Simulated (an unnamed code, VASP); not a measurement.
Two plane-wave programs on C21O

The input INCAR:

```
SYSTEM = C21O
ALGO = Normal
DIPOL = 0.5 0.5 0.302
EDIFF = 1E-7
ENCUT = 520
GGA = PE
IDIPOL = 3
ISIF = 2
ISMEAR = 0
IVDW = 12
LASPH = .TRUE.
LCHARG = .FALSE.
LDIPOL = .TRUE.
LREAL = Auto
LWAVE = .FALSE.
NBANDS = 62
NELM = 60
PREC = Accurate
SIGMA = 0.05
```

Contents of KPOINTS:

```
k-points
0
G
  5 8 1
  0 0 0
```

POSCAR

```
C21O
1.0
    5.0304222913      0.0000000000      0.0000000000
    0.0000000000      3.5570457144      0.0000000000
    0.0000000000      0.0000000000     23.4251415636
C O
21 1
Direct
    0.2500000000      0.0000000000      0.1707567055
    0.7500000000      0.0000000000      0.1707567055
    0.0000000000      0.2500000000      0.1707567055
    0.5000000000      0.2500000000      0.1707567055
    0.0000000000      0.5000000000      0.2244428517
    0.5000000000      0.5000000000      0.2244428517
    0.2500000000      0.7500000000      0.2244428517
    0.7500000000      0.7500000000      0.2244428517
    0.2500000000      0.0023818349      0.2779881475
    0.7500000000      0.0023818349      0.2779881475
    0.0000000000      0.2476181651      0.2779881475
    0.5000000000      0.2476181651      0.2779881475
    0.0000000000      0.5094747643      0.3331640773
    0.5000000000      0.5094747643      0.3331640773
    0.2500000000      0.7405252357      0.3331640773
    0.7500000000      0.7405252357      0.3331640773
    0.2500000000      0.0286707462      0.3788724836
    0.7500000000      0.0286707462      0.3788724836
    0.0000000000      0.2213292538      0.3788724836
    0.5000000000      0.2213292538      0.3788724836
    0.2500000000      0.0286707462      0.5731082362
    0.2500000000      0.0286707462      0.5240156833
```

Input for the unnamed code:

```yaml
crystal:
  lattice:
    - [5.0304222913, 0.0, 0.0]
    - [0.0, 3.5570457144, 0.0]
    - [0.0, 0.0, 23.4251415636]
  atoms:
    - { symbol: C, position: [0.25, 0.0, 0.1707567055] }
    - { symbol: C, position: [0.75, 0.0, 0.1707567055] }
    - { symbol: C, position: [0.0, 0.25, 0.1707567055] }
    - { symbol: C, position: [0.5, 0.25, 0.1707567055] }
    - { symbol: C, position: [0.0, 0.5, 0.2244428517] }
    - { symbol: C, position: [0.5, 0.5, 0.2244428517] }
    - { symbol: C, position: [0.25, 0.75, 0.2244428517] }
    - { symbol: C, position: [0.75, 0.75, 0.2244428517] }
    - { symbol: C, position: [0.25, 0.0023818349, 0.2779881475] }
    - { symbol: C, position: [0.75, 0.0023818349, 0.2779881475] }
    - { symbol: C, position: [0.0, 0.2476181651, 0.2779881475] }
    - { symbol: C, position: [0.5, 0.2476181651, 0.2779881475] }
    - { symbol: C, position: [0.0, 0.5094747643, 0.3331640773] }
    - { symbol: C, position: [0.5, 0.5094747643, 0.3331640773] }
    - { symbol: C, position: [0.25, 0.7405252357, 0.3331640773] }
    - { symbol: C, position: [0.75, 0.7405252357, 0.3331640773] }
    - { symbol: C, position: [0.25, 0.0286707462, 0.3788724836] }
    - { symbol: C, position: [0.75, 0.0286707462, 0.3788724836] }
    - { symbol: C, position: [0.0, 0.2213292538, 0.3788724836] }
    - { symbol: C, position: [0.5, 0.2213292538, 0.3788724836] }
    - { symbol: O, position: [0.25, 0.0286707462, 0.5240156833] }
    - { symbol: C, position: [0.25, 0.0286707462, 0.5731082362] }
basis:
  ecutwfc: 420
kpoints:
  mp_grid: { grid: [5, 8, 1] }
hamiltonian:
  xc: pbe
  pseudopotentials: { kind: paw, paw: { folder: soft_1 } }
  dispersion: d3bj
scf:
  occupations: { method: gaussian, width: 0.05 }
output:
  forces: true
  eigenvalues: true
efield:
  axis: 3
  dipole_correction: true
  ramp_width: 0.04
```

Alike in both runs: task single point; functional PBE; dispersion D3(BJ); k mesh 5 × 8 × 1; occupations gaussian, width 0.05 eV; no spin polarisation.

|  | VASP | unnamed code |
| --- | --- | --- |
| version | VASP 6.6.1 | unnamed code |
| potentials or method | VASP PAW PBE potentials, release 64 (C, O) | scalar-relativistic, plane waves, PAW |
| plane-wave cutoff (eV) | 520 | 420 |
| valence electrons in the cell | 90 | 90 |

```tsv
	VASP	unnamed code	unnamed code less VASP
gap on the k mesh at the Fermi level (eV)	none	none	-
rms of the force components (eV/Å)	1.138	1.166	+0.0280
```

A gap of «none» marks a metal or a gap that the smearing closes.

Noted on VASP's run: the standard files for N, O and F lose accuracy on very short bonds.

Cost of the runs:

- unnamed code: 53 s of wall time on 2 threads of an Arm Neoverse N1, started by `dft run input.yaml --threads 2 --pin off --max-ram 6144MiB --backend cpu --events-out ev --progress --plain --runs-dir out`.

Each run was timed once on a shared host, so it is rough. A time includes anything else that the run computed. The unnamed code was a development build. These times show the scale of the cost.
